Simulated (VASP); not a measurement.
# Li4Mn3CoO8 (P1) in VASP: notebook, part 2 of 2

VASP 6.6.1. The steps go on from the part before.

**3. Single point, LDA, collinear spin, ferromagnetic start**

INCAR

```
  ALGO = Normal
  EDIFF = 1E-7
  ENCUT = 520
  GGA = CA
  ISIF = 2
  ISMEAR = -1
  ISPIN = 2
  LASPH = True
  LCHARG = False
  LMAXMIX = 4
  LORBIT = 11
  LREAL = Auto
  LUSENCCL = False
  LWAVE = False
  MAGMOM = 0 0 0 0 0 0 0 0 3.5 3.5 3.5 3.5 3.5 3.5 1.8 1.8 0 0 0 0 0 0 0 0 0 0 0 0 0 0 0 0
  NBANDS = 134
  NELM = 150
  PREC = Accurate
  SIGMA = 0.05
```

KPOINTS

```
k-points
0
Gamma
  2 2 2
```

POSCAR

```
Li4Mn3CoO8
1.0
    6.2276420000      0.0000000000      0.0000000000
   -0.5748180000      6.1413850000      0.0000000000
   -0.1193010000     -0.0608270000      8.2197180000
Li Mn Co O
8 6 2 16
Direct
   -0.0449923100      0.5033650498      0.0239789248
    0.2729550814      0.7930096815      0.2232193367
    0.2176316226      0.1949905274      0.7547947509
    0.0364254879      0.0522624152      0.4350635873
    0.4355706725      0.5453677267      0.0150126805
    0.8707888748      0.7399326545      0.2073307138
    0.7897149237      0.2611568864      0.7589554775
    0.5730824637      0.0101321670      0.4771818206
    0.2501570606      0.2522837119      0.2428428810
    0.0148732416      0.5088728442      0.4896518348
    0.2367663366      0.7329274265      0.7577145591
    0.7428516211      0.2327029603      0.2485486728
    0.4949688591      0.5051412733      0.5140322332
    0.7449099076      0.7500373912      0.7392832698
    0.0024552493     -0.0016268193     -0.0031387938
    0.5017378422     -0.0124826521      0.0253050044
    0.1600582881      0.7751232688      0.9901921209
    0.0184074824      0.0815807035      0.2107371567
   -0.0052813985      0.5558534788      0.7333949899
    0.2913272165      0.2754900750      0.4914037197
    0.2787530922      0.1626593961      0.0140394111
    0.4466248659      0.4574210121      0.2597291051
    0.5063766293      0.9731573028      0.7748805981
    0.2348436729      0.7395057127      0.5259061199
    0.7394683390      0.7889426345      0.9584635385
    0.5220775487      0.0311602143      0.2690724913
    0.5033914269      0.5195090110      0.7612548265
    0.8018142625      0.2990364980      0.4997495048
    0.7680042114      0.1657597475      0.0064844074
    0.9859107378      0.4822547922      0.2270759167
    0.9941214307      0.9959345692      0.7581768620
    0.7261544192      0.7669347117      0.5103216436
```

Potentials or basis: VASP PAW LDA potentials, release 64 (Li_sv, Mn_pv, Co, O).

Started as:

```bash
cat potpaw_LDA.64/Li_sv/POTCAR potpaw_LDA.64/Mn_pv/POTCAR potpaw_LDA.64/Co/POTCAR potpaw_LDA.64/O/POTCAR > POTCAR
mpirun -np 1 vasp_std > vasp.out
```

Wall time 20 min (1 × NVIDIA H100 80GB with 1 thread of AMD EPYC 7R13 (Zen 3), shared host); peak memory 1.7 GiB.

It converged, with:

```
Free energy                                           : -228.3276 eV
Largest force                                         : 4.546 eV/Å
Net moment                                            : 10.79 μB per cell
Site moments                                          : Li +0.00; Mn +0.22, -0.05, -0.03, +3.11, +3.32, +2.77; Co -0.02, +0.66; O +0.01, +0.00, -0.03, +0.05, +0.03, -0.02, +0.02, +0.04, -0.01, +0.06, +0.07 (each value once) μB
Valence electrons inside the program's atomic spheres : Li 2.12, 2.08, 2.09, 2.06, 2.10 (each value once); Mn 12.03, 11.69, 11.68, 11.64, 11.52 (each value once); Co 8.59, 8.20; O 4.98, 5.07, 4.97, 4.95, 4.96, 4.99, 4.87, 4.93, 5.00, 4.91, 4.94 (each value once)
```

Forces in eV/Å, atoms in the order of the input:
```
Li   0.061 -0.061 -1.758
Li   0.233 -0.377  0.520
Li   1.183  0.310 -0.175
Li  -0.135 -0.364  1.666
Li   0.365 -0.303 -0.384
Li  -0.971  0.496  0.240
Li  -0.368 -0.483 -0.050
Li  -0.379 -0.157  1.362
Mn   0.776  0.327 -0.256
Mn   1.108  0.937  0.744
Mn   1.050  2.232 -0.070
Mn   1.369  2.220 -0.775
Mn  -0.079  0.863 -0.825
Mn  -0.066  1.783  0.647
Co  -1.551  0.537 -1.962
Co   0.834 -0.171 -3.116
O    2.880 -1.667 -0.044
O   -1.671 -3.772  1.911
O   -1.116 -0.963 -0.905
O   -1.910 -0.234  0.190
O   -0.339  1.667  0.621
O    2.924  3.009  0.070
O   -0.909 -1.516  0.621
O   -0.013 -0.783 -0.371
O    0.377 -0.898  2.587
O   -1.842 -0.764 -1.626
O   -0.492  1.115 -1.317
O   -1.342 -1.187 -1.426
O   -0.237  2.508  0.814
O    0.538 -0.645  2.496
O   -0.392 -1.820  0.343
O    0.112 -1.837  0.228
```

Levels at points of the mesh, in eV from the Fermi level:
Spin up:
```csv
k point,band 112,band 113,band 114,band 115,band 116,band 117
"(0.00, 0.00, 0.00)",-0.14,-0.08,0.04,0.19,0.26,0.43
"(0.50, 0.00, 0.00)",-0.18,-0.10,-0.01,0.15,0.26,0.32
"(0.00, 0.50, 0.00)",-0.21,-0.09,0.07,0.16,0.39,0.50
"(0.50, 0.50, 0.00)",-0.22,-0.09,-0.06,0.07,0.30,0.33
"(0.00, 0.00, 0.50)",-0.21,-0.07,0.10,0.18,0.43,0.46
"(0.50, 0.00, 0.50)",-0.18,-0.05,-0.03,0.12,0.25,0.31
"(0.00, 0.50, 0.50)",-0.20,-0.13,-0.05,0.17,0.34,0.46
"(0.50, 0.50, 0.50)",-0.23,-0.16,-0.03,0.10,0.28,0.32
```
Spin down:
| k point | band 98 | band 99 | band 100 | band 101 | band 102 | band 103 | band 104 | band 105 | band 106 | band 107 |
| --- | --- | --- | --- | --- | --- | --- | --- | --- | --- | --- |
| (0.00, 0.00, 0.00) | -0.52 | -0.45 | -0.34 | -0.23 | -0.16 | -0.04 | -0.02 | 0.16 | 0.25 | 0.37 |
| (0.50, 0.00, 0.00) | -0.48 | -0.35 | -0.25 | -0.14 | -0.01 | 0.05 | 0.14 | 0.22 | 0.28 | 0.34 |
| (0.00, 0.50, 0.00) | -0.53 | -0.45 | -0.33 | -0.29 | -0.20 | -0.05 | -0.01 | 0.18 | 0.26 | 0.28 |
| (0.50, 0.50, 0.00) | -0.45 | -0.31 | -0.26 | -0.15 | -0.05 | 0.04 | 0.09 | 0.23 | 0.31 | 0.36 |
| (0.00, 0.00, 0.50) | -0.57 | -0.44 | -0.36 | -0.34 | -0.18 | -0.04 | -0.04 | 0.19 | 0.27 | 0.29 |
| (0.50, 0.00, 0.50) | -0.48 | -0.34 | -0.30 | -0.17 | -0.09 | 0.05 | 0.12 | 0.18 | 0.29 | 0.35 |
| (0.00, 0.50, 0.50) | -0.53 | -0.42 | -0.33 | -0.22 | -0.18 | -0.06 | 0.01 | 0.16 | 0.24 | 0.32 |
| (0.50, 0.50, 0.50) | -0.45 | -0.33 | -0.20 | -0.11 | 0.01 | 0.08 | 0.15 | 0.21 | 0.28 | 0.33 |

Caveat: the k points lie up to 0.51 Å⁻¹ apart; semilocal functionals often make such compounds metallic where correlation or magnetic order opens a gap, which also shifts bond lengths; the run started ferromagnetic, and an antiferromagnetic order may lie lower in energy; forces of over 1 eV/Å act on the atoms, so gaps and moduli don't describe the material at rest. With open d or f shells a metallic result of LDA can be an artefact of self-interaction; +U or a hybrid may open a gap.

**4. Single point, LDA, collinear spin, ferromagnetic start**

INCAR

```
ALGO     = Normal         # electronic algorithm
EDIFF    = 1E-7           # SCF threshold, eV
ENCUT    = 520            # plane-wave cutoff, eV
GGA      = CA             # functional
ISIF     = 2              # what is computed and relaxed
ISMEAR   = -1             # smearing method
ISPIN    = 2              # spin polarisation
LASPH    = True           # aspherical terms in the spheres
LCHARG   = True           # write CHGCAR
LELF     = True           # ELF
LMAXMIX  = 4              # l up to which the mixer works
LORBIT   = 11             # projections on sites
LREAL    = Auto         
LUSENCCL = False        
LVHAR    = True         
LWAVE    = False          # write WAVECAR
MAGMOM   = 0 0 0 0 0 0 0 0 3.5 3.5 3.5 3.5 3.5 3.5 1.8 1.8 0 0 0 0 0 0 0 0 0 0 0 0 0 0 0 0 # initial moments
NBANDS   = 134            # bands
NELM     = 150            # most SCF steps
PREC     = Accurate       # precision mode
SIGMA    = 0.05           # smearing width, eV
```

KPOINTS is that of step 3.

POSCAR

```
Li4Mn3CoO8
1.0
    6.2276420000      0.0000000000      0.0000000000
   -0.5748180000      6.1413850000      0.0000000000
   -0.1193010000     -0.0608270000      8.2197180000
Li Mn Co O
8 6 2 16
Direct
   -0.0678706736      0.5049726930      0.0021655244
    0.2916243907      0.8029150623      0.2204698507
    0.2310529932      0.1729009367      0.7537971497
    0.0496266940      0.0632149031      0.4393946362
    0.4147978777      0.5590045270      0.0158156277
    0.9076308500      0.7483478575      0.1905783142
    0.7969359611      0.2512933498      0.7626417354
    0.5977106915      0.0095963720      0.4921336717
    0.2486851064      0.2543621805      0.2389741351
    0.0239178479      0.5175382047      0.4850044734
    0.2385787192      0.7330671775      0.7619604468
    0.7403400975      0.2320226019      0.2456166988
    0.4936521552      0.5100109184      0.5190689024
    0.7458362132      0.7562950407      0.7348548940
   -0.0008352416     -0.0007177848     -0.0116427352
    0.5057839443     -0.0185016159      0.0308161424
    0.1506531493      0.7648980444      0.9902407844
   -0.0109716920      0.0680909725      0.2182069993
   -0.0363530246      0.5619725824      0.7248423851
    0.2859802695      0.2799785844      0.4957712661
    0.2830856099      0.1407183526      0.0181758060
    0.4760036725      0.4889090265      0.2594006266
    0.5053521764      0.9396016890      0.7900392690
    0.2355979672      0.7297290612      0.5252126654
    0.7458837946      0.7944311371      0.9651547657
    0.5156856248      0.0340915267      0.2674665968
    0.5032379925      0.5344910801      0.7564979723
    0.8052723436      0.3047155838      0.4928027945
    0.7743622323      0.1558912226      0.0145990410
    0.9807888841      0.4771236321      0.2367356155
    0.9865008574      0.9800259370      0.7630918725
    0.7154831556      0.7560814082      0.5143607116
```

Started as:

```bash
cat potpaw_LDA.64/Li_sv/POTCAR potpaw_LDA.64/Mn_pv/POTCAR potpaw_LDA.64/Co/POTCAR potpaw_LDA.64/O/POTCAR > POTCAR
mpirun -np 1 vasp_std > vasp.out
```

It took 14 min on 1 × NVIDIA H100 80GB with 1 thread of AMD EPYC 7R13 (Zen 3), shared host; peak memory 1.7 GiB.

It converged, with:

| Quantity | Value |
| --- | --- |
| Free energy | -230.5849 eV |
| Largest force | 4.044 eV/Å |
| Net moment | 17.60 μB per cell |
| Site moments | Li +0.00; Mn +3.46, +0.07, +3.34, +3.05, +3.35, +2.51; Co +0.00, +0.23; O +0.02, +0.04, +0.06, +0.05, +0.01, +0.03, +0.11, +0.10, +0.08 (each value once) μB |
| Valence electrons inside the program's atomic spheres | Li 2.09, 2.08, 2.10, 2.07, 2.12, 2.06 (each value once); Mn 11.59, 11.74, 11.57, 11.67, 11.56, 11.80; Co 8.67, 8.36; O 4.99, 5.04, 4.96, 4.91, 4.93, 5.01, 4.95, 4.97, 4.98 (each value once) |

Forces in eV/Å, atoms in the order of the input:
```
Li   0.019 -0.032 -0.288
Li   0.227 -0.636  0.814
Li   0.799  0.244 -0.156
Li  -0.366 -0.463  1.464
Li   0.668 -0.300 -0.049
Li  -1.073  0.257  0.291
Li  -0.243 -0.182 -0.230
Li  -0.630  0.305  0.032
Mn   0.777  1.660 -0.050
Mn  -0.699 -0.590  0.355
Mn  -0.247  0.798 -0.244
Mn   1.186  2.548 -0.095
Mn   0.359  0.640 -1.606
Mn  -0.314  1.067  2.667
Co  -0.825 -0.713  0.406
Co   1.955 -0.684 -2.890
O    2.287 -1.764  0.247
O    1.507 -2.141  1.520
O    0.570 -0.887  0.085
O   -1.715 -0.213 -0.063
O   -0.855  2.674  0.251
O   -0.161 -0.731 -0.102
O   -1.235  0.297 -0.321
O    0.415  0.364 -0.231
O    0.470 -1.628  1.679
O   -0.728 -1.011 -0.739
O    0.019 -0.473 -0.938
O   -1.028 -1.336 -0.985
O   -1.350  3.786 -0.443
O    0.336 -0.084  0.706
O   -0.380  0.386 -0.917
O    0.258 -1.160 -0.171
```

Levels at points of the mesh, in eV from the Fermi level:
Spin up:
```csv
k point,band 112,band 113,band 114,band 115,band 116,band 117,band 118,band 119,band 120,band 121
"(0.00, 0.00, 0.00)",-0.57,-0.44,-0.41,-0.32,-0.20,0.11,0.17,0.22,0.40,0.52
"(0.50, 0.00, 0.00)",-0.62,-0.57,-0.53,-0.38,-0.31,-0.16,0.07,0.12,0.39,0.45
"(0.00, 0.50, 0.00)",-0.62,-0.56,-0.45,-0.21,-0.12,0.07,0.12,0.41,0.43,0.50
"(0.50, 0.50, 0.00)",-0.64,-0.57,-0.50,-0.40,-0.24,-0.15,0.02,0.18,0.25,0.32
"(0.00, 0.00, 0.50)",-0.60,-0.52,-0.47,-0.18,-0.12,0.04,0.17,0.36,0.51,0.54
"(0.50, 0.00, 0.50)",-0.63,-0.56,-0.47,-0.36,-0.29,-0.13,-0.02,0.15,0.37,0.45
"(0.00, 0.50, 0.50)",-0.63,-0.54,-0.49,-0.26,-0.20,0.07,0.11,0.35,0.39,0.46
"(0.50, 0.50, 0.50)",-0.65,-0.56,-0.51,-0.42,-0.27,-0.20,0.03,0.20,0.35,0.41
```
Spin down:
```tsv
k point	band 97	band 98	band 99	band 100	band 101	band 102
(0.00, 0.00, 0.00)	-0.61	-0.52	-0.15	0.02	0.16	0.26
(0.50, 0.00, 0.00)	-0.53	-0.47	-0.03	0.08	0.18	0.26
(0.00, 0.50, 0.00)	-0.61	-0.49	-0.21	0.03	0.15	0.22
(0.50, 0.50, 0.00)	-0.48	-0.39	-0.03	0.08	0.09	0.14
(0.00, 0.00, 0.50)	-0.64	-0.52	-0.13	-0.02	0.17	0.21
(0.50, 0.00, 0.50)	-0.56	-0.42	-0.05	0.05	0.10	0.13
(0.00, 0.50, 0.50)	-0.62	-0.52	-0.21	0.01	0.18	0.26
(0.50, 0.50, 0.50)	-0.50	-0.45	0.01	0.09	0.19	0.29
```

Caveat: the k points lie up to 0.51 Å⁻¹ apart; semilocal functionals often make such compounds metallic where correlation or magnetic order opens a gap, which also shifts bond lengths; the run started ferromagnetic, and an antiferromagnetic order may lie lower in energy; forces of over 1 eV/Å act on the atoms, so gaps and moduli don't describe the material at rest.

**5. The runs side by side**

| cell | gap on the mesh (eV) | moment (μB) | largest force (eV/Å) |
| --- | --- | --- | --- |
| as given, atomic positions A | none | 22.28 | 5.09 |
| as given, atomic positions B | none | 10.79 | 4.55 |
| as given, atomic positions C | none | 17.60 | 4.04 |

Alike in all rows: task single point; level LDA; potentials or basis VASP PAW LDA potentials, release 64 (Li_sv, Mn_pv, Co, O); spin collinear, ferromagnetic start; k mesh 2 × 2 × 2; cutoff (eV) 520; smearing fermi-dirac 0.05 eV.

Caveats: all runs use coarse meshes; semilocal functionals often make such compounds metallic where correlation or magnetic order opens a gap, which also shifts bond lengths; the run started ferromagnetic, and an antiferromagnetic order may lie lower in energy; forces of over 1 eV/Å act on the atoms, so gaps and moduli don't describe the material at rest.

Absolute energies hang on the potentials; compare differences alone.
